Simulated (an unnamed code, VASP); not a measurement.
**In3Se: VASP beside the unnamed code**

INCAR

```
PREC     = Accurate       # precision mode
ENCUT    = 600            # plane-wave cutoff, eV
EDIFF    = 1E-7           # SCF threshold, eV
ISMEAR   = 0              # smearing method
SIGMA    = 0.1            # smearing width, eV
LREAL    = False          # projectors in reciprocal space
LASPH    = True           # aspherical terms in the spheres
NELM     = 80             # most SCF steps
ALGO     = Normal         # electronic algorithm
ISIF     = 3              # what is computed and relaxed
LWAVE    = False          # write WAVECAR
LCHARG   = False          # write CHGCAR
GGA      = PS             # functional
IVDW     = 13             # dispersion correction
IBRION   = 2              # ionic algorithm
NSW      = 80             # ionic steps
EDIFFG   = -0.01          # ionic threshold
```

Contents of KPOINTS:

```
regular mesh
0
Gamma
  10 10 10
```

File POSCAR:

```
In3Se
1.0
    4.8037580000      0.0000000000      0.0000000000
    0.0000000000      4.8037580000      0.0000000000
    0.0000000000      0.0000000000      4.8037580000
In Se
3 1
Direct
    0.0000000000      0.5000000000      0.5000000000
    0.5000000000      0.0000000000      0.5000000000
    0.5000000000      0.5000000000      0.0000000000
    0.0000000000      0.0000000000      0.0000000000
```

Input for the unnamed code:

```yaml
crystal:
  lattice:
    - [4.803758, 0.0, 0.0]
    - [0.0, 4.803758, 0.0]
    - [0.0, 0.0, 4.803758]
  atoms:
    - { symbol: In, position: [0.0, 0.5, 0.5] }
    - { symbol: In, position: [0.5, 0.0, 0.5] }
    - { symbol: In, position: [0.5, 0.5, 0.0] }
    - { symbol: Se, position: [0.0, 0.0, 0.0] }
basis:
  ecutwfc: 420
kpoints:
  mp_grid: { grid: [10, 10, 10] }
hamiltonian:
  xc: pbesol
  dispersion: d4
scf:
  occupations: { method: gaussian, width: 0.1 }
output:
  forces: true
  stress: true
  eigenvalues: true
relax:
  adjacent_minimum: "off"
  f_tol: 0.01
  max_steps: 60
  cell: { stress_tol: 0.05 }
```

Alike in both runs: task relaxation of cell and atoms; functional PBEsol; dispersion D4; k mesh 10 × 10 × 10; occupations gaussian, width 0.1 eV; no spin polarisation.

|  | VASP | unnamed code |
| --- | --- | --- |
| version | VASP 6.6.1 | unnamed code |
| potentials or method | VASP PAW PBE potentials, release 64 (In_d, Se) | scalar-relativistic, plane waves, PAW |
| plane-wave cutoff (eV) | 600 | 420 |
| valence electrons in the cell | 45 | 55 |

```tsv
	VASP	unnamed code	unnamed code less VASP
gap on the k mesh at the Fermi level, each at its own relaxed structure (eV)	none	none	-
relaxed volume (Å³/atom)	24.70	24.67	-0.034
relaxed length of the cell vector where the two differ most in proportion (Å)	4.623	4.621	-0.0021
```

VASP's potentials were made for PBE, not for PBEsol. A gap of «none» marks a metal or a gap that the smearing closes. VASP's potentials hold 45 valence electrons a cell and the unnamed code's 55, so a difference there can come from the potentials and not from the codes.

Cost of the runs:

|  | VASP | unnamed code |
| --- | --- | --- |
| wall time | not given | 57 s |
| run on | 1 core | 1 thread |
| processor | Intel Xeon 8481C | Intel Xeon Platinum 8488C (Sapphire Rapids) |
| launch command | `mpirun -np 1 vasp_std > vasp.out` | `dft run input.yaml --threads 1 --pin off --max-ram 2560MiB --backend cpu --events-out ev --progress --plain --runs-dir out` |

Each time is that of a single run on a host shared with other jobs, which can slow it. The unnamed code's time covers its whole relaxation, of 5 steps. The unnamed code was a development build.
